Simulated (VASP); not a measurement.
# K3CO (Pm-3m) in VASP: further runs

The runs below take K3CO through relaxation of cell and atoms, single point, with PBE.

All numbers are computed with VASP 6.6.1; they aren't measurements. Logs are shortened: lines on timing, memory, paths and dates and some standing lists are left out, and cuts for length are marked.

### 1 The cell of the first run

The structure is cubic, space group Pm-3m (No. 221). The conventional cell has a = 5.231 Å, b = 5.231 Å, c = 5.231 Å, α = 90.00°, β = 90.00°, γ = 90.00°. Within 3.5 Å of K (site symmetry 4/mmm) lie 2 O at 2.62 Å. C (site symmetry m-3m) has 12 K at 3.70 Å and 8 O at 4.53 Å within 4.9 Å. Within 3.5 Å of O (site symmetry m-3m) lie 6 K at 2.62 Å.

### 2 Relaxation of cell and atoms, PBE, target pressure 20 GPa, at which the enthalpy is minimised

INCAR

```
PREC     = Accurate       # precision mode
ENCUT    = 600            # plane-wave cutoff, eV
EDIFF    = 1E-7           # SCF threshold, eV
ISMEAR   = 0              # smearing method
SIGMA    = 0.1            # smearing width, eV
LREAL    = False          # projectors in reciprocal space
LASPH    = True           # aspherical terms in the spheres
NELM     = 100            # most SCF steps
ALGO     = Normal         # electronic algorithm
ISIF     = 3              # what is computed and relaxed
LWAVE    = False          # write WAVECAR
LCHARG   = False          # write CHGCAR
GGA      = PE             # functional
IBRION   = 2              # ionic algorithm
NSW      = 50             # ionic steps
EDIFFG   = -0.05          # ionic threshold
PSTRESS  = 200.0
```

KPOINTS

```
regular mesh
0
Gamma
  5 5 5
```

POSCAR

```
K3CO
1.0
    5.2310620000      0.0000000000      0.0000000000
    0.0000000000      5.2310620000      0.0000000000
    0.0000000000      0.0000000000      5.2310620000
K C O
3 1 1
Direct
    0.0000000000      0.0000000000      0.5000000000
    0.0000000000      0.5000000000      0.0000000000
    0.5000000000      0.0000000000      0.0000000000
    0.5000000000      0.5000000000      0.5000000000
    0.0000000000      0.0000000000      0.0000000000
```

Potentials or basis: VASP PAW PBE potentials, release 64 (K_sv, C, O).

Launch:

```sh
$ cat potpaw_PBE.64/K_sv/POTCAR potpaw_PBE.64/C/POTCAR potpaw_PBE.64/O/POTCAR > POTCAR
$ mpirun -np 1 vasp_std > vasp.out
```

OUTCAR:

```text
PREC = Accurate
   ENCUT = 600
   EDIFF = 1E-7
   ISMEAR = 0
   LREAL = False
   LASPH = True
   NELM = 100
   ISIF = 3
   GGA = PE
   IBRION = 2
   NSW = 50
   EDIFFG = -0.05
   PSTRESS = 200.0

 ion  position               nearest neighbor table
   1  0.000  0.000  0.500-   5 2.62   5 2.62   2 3.70   2 3.70   3 3.70   3 3.70   2 3.70   2 3.70
                             3 3.70   3 3.70
   2  0.000  0.500  0.000-   5 2.62   5 2.62   1 3.70   1 3.70   1 3.70   3 3.70   3 3.70   1 3.70
                             3 3.70   3 3.70
   3  0.500  0.000  0.000-   5 2.62   5 2.62   1 3.70   1 3.70   2 3.70   1 3.70   2 3.70   2 3.70
                             1 3.70   2 3.70
   4  0.500  0.500  0.500-
   5  0.000  0.000  0.000-   1 2.62   2 2.62   3 2.62   1 2.62   2 2.62   3 2.62

  LATTYP: Found a simple cubic cell.
 ALAT       =     5.2310620000

  Lattice vectors:

 A1 = (   5.2310620000,   0.0000000000,   0.0000000000)
 A2 = (   0.0000000000,   5.2310620000,   0.0000000000)
 A3 = (   0.0000000000,   0.0000000000,   5.2310620000)

Analysis of symmetry for initial positions (statically):
=====================================================================
 Subroutine PRICEL returns:
 Original cell was already a primitive cell.

 Routine SETGRP: Setting up the symmetry group for a
 simple cubic supercell.

 Subroutine GETGRP returns: Found 48 space group operations
 (whereof 48 operations were pure point group operations)
 out of a pool of 48 trial point group operations.

The static configuration has the point symmetry O_h .

Analysis of symmetry for dynamics (positions and initial velocities):
=====================================================================
 Subroutine PRICEL returns:
 Original cell was already a primitive cell.

 Routine SETGRP: Setting up the symmetry group for a
 simple cubic supercell.

 Subroutine GETGRP returns: Found 48 space group operations
 (whereof 48 operations were pure point group operations)
 out of a pool of 48 trial point group operations.

The dynamic configuration has the point symmetry O_h .

 Subroutine INISYM returns: Found 48 space group operations
 (whereof 48 operations are pure point group operations),
 and found     1 'primitive' translations

----------------------------------------------------------------------------------------

                                     Primitive cell

  volume of cell :     143.1428

  direct lattice vectors                    reciprocal lattice vectors
     5.231062000  0.000000000  0.000000000     0.191165771  0.000000000  0.000000000
     0.000000000  5.231062000  0.000000000     0.000000000  0.191165771  0.000000000
     0.000000000  0.000000000  5.231062000     0.000000000  0.000000000  0.191165771

  length of vectors
     5.231062000  5.231062000  5.231062000     0.191165771  0.191165771  0.191165771
[... 59 lines left out ...]
   ions per type =               3   1   1
   NGX,Y,Z   is equivalent  to a cutoff of  13.35, 13.35, 13.35 a.u.
   NGXF,Y,Z  is equivalent  to a cutoff of  26.70, 26.70, 26.70 a.u.
 SYSTEM =  unknown system
   PREC   = accura    normal or accurate (medium, high low for compatibility)
   ISTART =      0    job   : 0-new  1-cont  2-samecut
   ICHARG =      2    charge: 1-file 2-atom 10-const
   ISPIN  =      1    spin polarized calculation?
   LNONCOLLINEAR =      F non collinear calculations
   LSORBIT =      F    spin-orbit coupling
   LASPH  =      T    aspherical Exc in radial PAW
   ENCUT  =  600.0 eV  44.10 Ry    6.64 a.u.  10.45 10.45 10.45*2*pi/ulx,y,z
   NELM   =    100;   NELMIN=  2; NELMDL= -5     # of ELM steps
   EDIFF  = 0.1E-06   stopping-criterion for ELM
   LREAL  =      F    real-space projection
   EDIFFG = -.5E-01   stopping-criterion for IOM
   NSW    =     50    number of steps for IOM
   IBRION =      2    ionic relax: 0-MD 1-quasi-New 2-CG
   NFREE  =      1    steps in history (QN), initial steepest desc. (CG)
   ISIF   =      3    stress and relaxation
   ISYM   =      2    0-nonsym 1-usesym 2-fastsym
   POTIM  = 0.5000    time-step for ionic-motion
   TEBEG  =    0.0;   TEEND  =   0.0 temperature during run
   PSTRESS=  200.0 pullay stress
   NELECT =      37.0000    total number of electrons
   NUPDOWN=      -1.0000    fix difference up-down
   EMIN   =  10.00;   EMAX   =-10.00  energy-range for DOS
   EFERMI =   0.00;   METHOD = LEGACY
   ISMEAR =     0;   SIGMA  =   0.10  broadening in eV -4-tet -1-fermi 0-gaus
   EFERMI_NEDOS =   21; number of points for ismear=-14 and -15
   IALGO  =     38    algorithm
   IMIX   =      4    mixing-type and parameters
     AMIX     =   0.40;   BMIX     =  1.00
     AMIX_MAG =   1.60;   BMIX_MAG =  1.00
  volume/ion in A,a.u.               =      28.63       193.20
  Fermi-wavevector in a.u.,A,eV,Ry     =   1.042843  1.970687 14.796625  1.087521
  Thomas-Fermi vector in A             =   2.177526
   LORBIT       =      0    0 simple, 1 ext, 2 COOP (PROOUT), +10 PAW based schemes
   GGA     = PE    functional components
   LHFCALC =     F    Hartree Fock is set to
   AEXX    =    0.0000 exact exchange contribution
   IVDW    =     0    specifies the selected vdW correction
   LEPSILON=     F    determine dielectric tensor
   LRPA    =     F    only Hartree local field effects (RPA)
 conjugate gradient relaxation of ions
 non-spin polarized calculation
 Gauss-broadening in eV      SIGMA  =   0.10
  energy-cutoff  :      600.00
  volume of cell :      143.14
 maximum number of plane-waves:      4801
 NGX is ok and might be reduce to    42

--------------------------------------- Ionic step        1  -------------------------------------------

 number of electron      36.9999993 magnetization

 Free energy of the ion-electron system (eV)
  ---------------------------------------------------
  ext. energy  EPLUGINS =         0.00000000
  ---------------------------------------------------
  free energy    TOTEN  =       -14.36951009 eV

  energy without entropy =      -14.29684603  energy(sigma->0) =      -14.33317806

 E-fermi :  -0.3925     XC(G=0):  -7.4163

 val. band max:       -0.4454294795   @ k =   0.4000   0.4000   0.4000
 cond. band min:      -0.3671232817   @ k =   0.4000   0.2000   0.2000
 fundamental gap:      0.0783061978
 Fermi energy:        -0.3925092751

 k-point     1 :       0.0000    0.0000    0.0000
  band No.  band energies     occupation
      1     -29.9812      2.00000
      2     -29.8927      2.00000
      3     -29.8927      2.00000
      4     -15.1364      2.00000
      5     -13.6978      2.00000
      6     -13.6978      2.00000
[... 320 lines left out ...]
--------------------------------------- Ionic step        3  -------------------------------------------

 number of electron      37.0000001 magnetization

 Free energy of the ion-electron system (eV)
  ---------------------------------------------------
  ext. energy  EPLUGINS =         0.00000000
  ---------------------------------------------------
  free energy    TOTEN  =       -12.25469780 eV

  energy without entropy =      -12.19098045  energy(sigma->0) =      -12.22283912

 E-fermi :   1.2677     XC(G=0):  -9.2819

 val. band max:        1.2641813970   @ k =   0.2000   0.2000   0.0000
 cond. band min:       1.3146000738   @ k =   0.4000   0.4000   0.2000
 fundamental gap:      0.0504186768
 Fermi energy:         1.2677272036

 k-point     1 :       0.0000    0.0000    0.0000
  band No.  band energies     occupation
      1     -28.0172      2.00000
      2     -27.5199      2.00000
      3     -27.5199      2.00000
      4     -14.5249      2.00000
      5     -12.1872      2.00000
      6     -12.1872      2.00000
[... 275 lines left out ...]
  energy  without entropy=      -12.1909804487  energy(sigma->0) =      -12.22283912

  enthalpy is  TOTEN    =        -0.8776506617 eV   P V=       11.3770471336

 reached required accuracy - stopping structural energy minimisation
```

Run time: 4.4 min. Hardware: 1 thread of Intel Xeon (Emerald Rapids), shared host; peak memory 0.29 GiB.

Results:

```yaml
Free_energy: -12.2547 eV
Relaxed_volume: 18.23 Å³/atom
Relaxed_cell: a = 4.500 Å, b = 4.500 Å, c = 4.500 Å, α = 90.00°, β = 90.00°, γ = 90.00°
Space_group_after_relaxing_to_0.1_Å: Pm-3m (No. 221)
Energy_change_on_relaxing_the_run_minimises_the_enthalpy: +423.0 meV/atom
Ionic_steps: 3
Pressure_after_relaxing: 20.0 GPa
Band_gap_on_the_k_mesh: zero (an odd number of electrons rules out a gap without spin polarisation)
```

Step by step:
```tsv
step	energy change (eV)	largest force (eV/Å)	pressure (GPa)	volume (Å³)
1	0.0000	0.0000	-0.35	143.14
2	3.9039	0.0000	33.86	80.26
3	2.1148	0.0000	20.04	91.14
```

Final structure:
```
K C O
1.0
     4.50025    0.00000    0.00000
     0.00000    4.50025    0.00000
     0.00000    0.00000    4.50025
K C O
3 1 1
Direct
  0.00000 0.00000 0.50000
  0.00000 0.50000 0.00000
  0.50000 0.00000 0.00000
  0.50000 0.50000 0.50000
  0.00000 0.00000 0.00000
```

Levels at points of the mesh, in eV from the Fermi level:
```csv
k point,band 16,band 17,band 18,band 19,band 20,band 21
"(0.00, 0.00, 0.00)",0.11,0.11,0.50,0.50,0.50,3.92
```

Caveat: the cell is relaxed towards a set pressure, so the run minimises the enthalpy, not the energy; the volume moved by over 15 % at a fixed basis, so the end points are rough.

### 3 Relaxation of cell and atoms, PBE, target pressure 30 GPa, at which the enthalpy is minimised

INCAR

```
PREC = Accurate
ENCUT = 600
EDIFF = 1E-7
ISMEAR = 0
SIGMA = 0.1
LREAL = F
LASPH = T
NELM = 100
ALGO = Normal
ISIF = 3
LWAVE = F
LCHARG = F
GGA = PE
IBRION = 2
NSW = 50
EDIFFG = -0.05
PSTRESS = 300.0
```

KPOINTS

```
Automatic mesh
0
Gamma
  5 5 5
```

POSCAR is that of step 2.

Potentials or basis: VASP PAW PBE potentials, release 64 (K_sv, C, O).

Launch:

```sh
$ cat potpaw_PBE.64/K_sv/POTCAR potpaw_PBE.64/C/POTCAR potpaw_PBE.64/O/POTCAR > POTCAR
$ mpirun -np 1 vasp_std > vasp.out
```

OUTCAR:

```text
PREC = Accurate
   ENCUT = 600
   EDIFF = 1E-7
   ISMEAR = 0
   LREAL = F
   LASPH = T
   NELM = 100
   ISIF = 3
   GGA = PE
   IBRION = 2
   NSW = 50
   EDIFFG = -0.05
   PSTRESS = 300.0

 ion  position               nearest neighbor table
   1  0.000  0.000  0.500-   5 2.62   5 2.62   2 3.70   2 3.70   3 3.70   3 3.70   2 3.70   2 3.70
                             3 3.70   3 3.70
   2  0.000  0.500  0.000-   5 2.62   5 2.62   1 3.70   1 3.70   1 3.70   3 3.70   3 3.70   1 3.70
                             3 3.70   3 3.70
   3  0.500  0.000  0.000-   5 2.62   5 2.62   1 3.70   1 3.70   2 3.70   1 3.70   2 3.70   2 3.70
                             1 3.70   2 3.70
   4  0.500  0.500  0.500-
   5  0.000  0.000  0.000-   1 2.62   2 2.62   3 2.62   1 2.62   2 2.62   3 2.62

  LATTYP: Found a simple cubic cell.
 ALAT       =     5.2310620000
[... 162 lines left out ...]
   NGX = 21   NGY = 21   NGZ = 21

--------------------------------------- Ionic step        1  -------------------------------------------

 number of electron      36.9999993 magnetization

 Free energy of the ion-electron system (eV)
  ---------------------------------------------------
  ext. energy  EPLUGINS =         0.00000000
  ---------------------------------------------------
  free energy    TOTEN  =       -14.36951009 eV

  energy without entropy =      -14.29684603  energy(sigma->0) =      -14.33317806

 E-fermi :  -0.3925     XC(G=0):  -7.4163

 val. band max:       -0.4454294795   @ k =   0.4000   0.4000   0.4000
 cond. band min:      -0.3671232817   @ k =   0.4000   0.2000   0.2000
 fundamental gap:      0.0783061978
 Fermi energy:        -0.3925092751
[... 709 lines left out ...]
--------------------------------------- Ionic step        6  -------------------------------------------

 number of electron      37.0000000 magnetization

 Free energy of the ion-electron system (eV)
  ---------------------------------------------------
  ext. energy  EPLUGINS =         0.00000000
  ---------------------------------------------------
  free energy    TOTEN  =       -11.01349612 eV

  energy without entropy =      -10.95758380  energy(sigma->0) =      -10.98553996

 E-fermi :   1.7687     XC(G=0):  -9.7216

 val. band max:        1.7548844454   @ k =   0.4000   0.0000   0.0000
 cond. band min:       1.7845237481   @ k =   0.2000   0.2000   0.0000
 fundamental gap:      0.0296393027
 Fermi energy:         1.7687056983
[... 284 lines left out ...]
  energy  without entropy=      -10.9575837984  energy(sigma->0) =      -10.98553996

  enthalpy is  TOTEN    =         4.5327422235 eV   P V=       15.5462383399

 reached required accuracy - stopping structural energy minimisation
```

OSZICAR:

```text
N       E                     dE             d eps       ncg     rms          rms(c)
DAV:   1     0.301273787938E+03    0.30127E+03   -0.18040E+04   440   0.162E+03
DAV:   2     0.564381773450E+01   -0.29563E+03   -0.29129E+03   572   0.422E+02
DAV:   3    -0.194064147076E+02   -0.25050E+02   -0.24973E+02   654   0.104E+02
[... 150 lines left out ...]
DAV:   9    -0.110134968542E+02    0.30765E-05   -0.51927E-06   820   0.106E-02    0.114E-02
DAV:  10    -0.110134960289E+02    0.82529E-06   -0.22284E-07   438   0.278E-03    0.422E-03
DAV:  11    -0.110134962683E+02   -0.23946E-06   -0.23046E-07   440   0.260E-03    0.184E-03
DAV:  12    -0.110134961527E+02    0.11559E-06   -0.31865E-08   322   0.123E-03    0.518E-04
DAV:  13    -0.110134961165E+02    0.36272E-07   -0.13720E-08   292   0.739E-04
   6 F= 0.45327422E+01 E0= 0.45606984E+01  d E =-.524283E-03
```

Run time: 16 min. Hardware: 1 thread of Intel Xeon 8481C, shared host; peak memory 0.3 GiB.

Results:

| Property | Result |
| --- | --- |
| Free energy | -11.0135 eV |
| Relaxed volume | 16.61 Å³/atom |
| Relaxed cell | a = 4.363 Å, b = 4.363 Å, c = 4.363 Å, α = 90.00°, β = 90.00°, γ = 90.00° |
| Space group after relaxing (to 0.1 Å) | Pm-3m (No. 221) |
| Energy change on relaxing (the run minimises the enthalpy) | +671.2 meV/atom |
| Ionic steps | 6 |
| Pressure after relaxing | 29.6 GPa |
| Band gap on the k mesh | zero (an odd number of electrons rules out a gap without spin polarisation) |

The path:
```tsv
step	energy change (eV)	largest force (eV/Å)	pressure (GPa)	volume (Å³)
1	0.0000	0.0000	-0.35	143.14
2	12.8121	0.0000	107.99	57.63
3	3.0033	0.0000	26.87	85.03
4	3.3043	0.0000	29.18	83.31
5	3.4881	0.0000	30.62	82.32
6	3.3560	0.0000	29.61	83.03
```

Final structure:
```yaml
crystal:
  lattice:
    - [4.36253, 0.00000, 0.00000]
    - [0.00000, 4.36253, 0.00000]
    - [0.00000, 0.00000, 4.36253]
  atoms:
    - { symbol: K, position: [0.00000, 0.00000, 0.50000] }
    - { symbol: K, position: [0.00000, 0.50000, 0.00000] }
    - { symbol: K, position: [0.50000, 0.00000, 0.00000] }
    - { symbol: C, position: [0.50000, 0.50000, 0.50000] }
    - { symbol: O, position: [0.00000, 0.00000, 0.00000] }
```

Levels at points of the mesh, in eV from the Fermi level:
```tsv
k point	band 16	band 17	band 18	band 19	band 20	band 21
(0.00, 0.00, 0.00)	0.16	0.16	0.56	0.56	0.56	3.98
```

Caveat: the cell is relaxed towards a set pressure, so the run minimises the enthalpy, not the energy; the volume moved by over 15 % at a fixed basis, so the end points are rough.

[end of part 1 of 2]

The gap in the log of VASP goes by the Fermi energy; the results here count the filled bands.